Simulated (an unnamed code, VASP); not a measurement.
One calculation of Rh, two programs

```xyz
7
Lattice="2.7143 0.0000 0.0000 -1.3571 2.3506 0.0000 0.0000 0.0000 15.4425" Properties=species:S:1:pos:R:3 pbc="T T T"
Rh    0.0000    0.0000   -0.0002
Rh    0.0000    1.5671    2.2061
Rh    1.3571    0.7835    4.4124
Rh    0.0000    0.0000    6.6160
Rh    1.3571    0.7835    8.8269
Rh    0.0000    0.0000   11.0276
Rh    1.3571    0.7835   13.2386
```

Alike in both runs: functional PBE; k mesh 18 × 18 × 3; occupations gaussian, width 0.1 eV; no spin polarisation.

The unnamed code relaxed the structure, and its values are those at the end. VASP's run is a single point on that final structure, the one shown.

```csv
,VASP,unnamed code
version,VASP 6.6.1,unnamed code
potentials or method,"VASP PAW PBE potentials, release 64 (Rh_pv)","scalar-relativistic, plane waves, PAW"
plane-wave cutoff (eV),520,420
valence electrons in the cell,105,119
```

The unnamed code gave:

| Item | Value |
| --- | --- |
| gap on the k mesh at the Fermi level (eV) | none |
| pressure (GPa) | 0.0 |

**Question.** Which values does VASP return?

**Answer.** gap on the k mesh at the Fermi level (eV): none; pressure (GPa): 0.1.

A gap of «none» marks a metal or a gap that the smearing closes. VASP's potentials hold 105 valence electrons a cell and the unnamed code's 119, so a difference there can come from the potentials and not from the codes.

Cost of the runs:

|  | unnamed code | VASP |
| --- | --- | --- |
| wall time | 6.2 min | not given |
| run on | 1 thread | 1 core |
| processor | Intel Xeon at 2.5 GHz (Skylake/Cascade Lake) | virtual AMD Turin |
| launch command | `dft run input.yaml --threads 1 --pin off --max-ram 2560MiB --backend cpu --events-out ev --progress --plain --runs-dir out` | `mpirun -np 1 vasp_std > vasp.out` |

Each time is that of a single run on a host shared with other jobs, which can slow it. The unnamed code's time covers its whole relaxation, of 5 steps. The unnamed code was a development build. These times show the scale of the cost.
